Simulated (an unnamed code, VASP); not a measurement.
Two plane-wave programs on Mg2Cl

```
Mg Cl
1.0
    -1.67918    1.67918    5.89153
     1.67918   -1.67918    5.89153
     1.67918    1.67918   -5.89153
Mg Cl
2 1
Direct
  0.33141 0.33141 0.00000
  0.66859 0.66859 0.00000
  0.00000 0.00000 0.00000
```

Alike in both runs: functional PBE; k mesh 8 × 8 × 8; occupations gaussian, width 0.1 eV; no spin polarisation.

The unnamed code relaxed the structure, and its values are those at the end. VASP's run is a single point on that final structure, the one shown.

|  | VASP | unnamed code |
| --- | --- | --- |
| version | VASP 6.6.1 | unnamed code |
| potentials or method | VASP PAW PBE potentials, release 64 (Mg, Cl) | scalar-relativistic, plane waves, PAW |
| plane-wave cutoff (eV) | 520 | 420 |
| valence electrons in the cell | 11 | 27 |

The unnamed code gave:

- gap on the k mesh at the Fermi level (eV): none
- pressure (GPa): 0.2
- rms of the force components (eV/Å): 0.014

Problem. What did VASP give for the same quantities?

Solution. gap on the k mesh at the Fermi level (eV): none; pressure (GPa): 0.1; rms of the force components (eV/Å): 0.010.

A gap of «none» marks a metal or a gap that the smearing closes. VASP's potentials hold 11 valence electrons a cell and the unnamed code's 27, so a difference there can come from the potentials and not from the codes.

Cost of the runs:

|  | unnamed code | VASP |
| --- | --- | --- |
| wall time | 23 s | not given |
| run on | 1 thread | 1 core |
| processor | Arm Neoverse V1 | Intel Xeon 6975P-C (Granite Rapids) |
| launch command | `dft run input.yaml --threads 1 --pin off --max-ram 2560MiB --backend cpu --events-out ev --progress --plain --runs-dir out` | `mpirun -np 1 vasp_std > vasp.out` |

Each time is that of a single run on a host shared with other jobs, which can slow it. The unnamed code's time covers its whole relaxation, of 5 steps. The unnamed code was a development build.
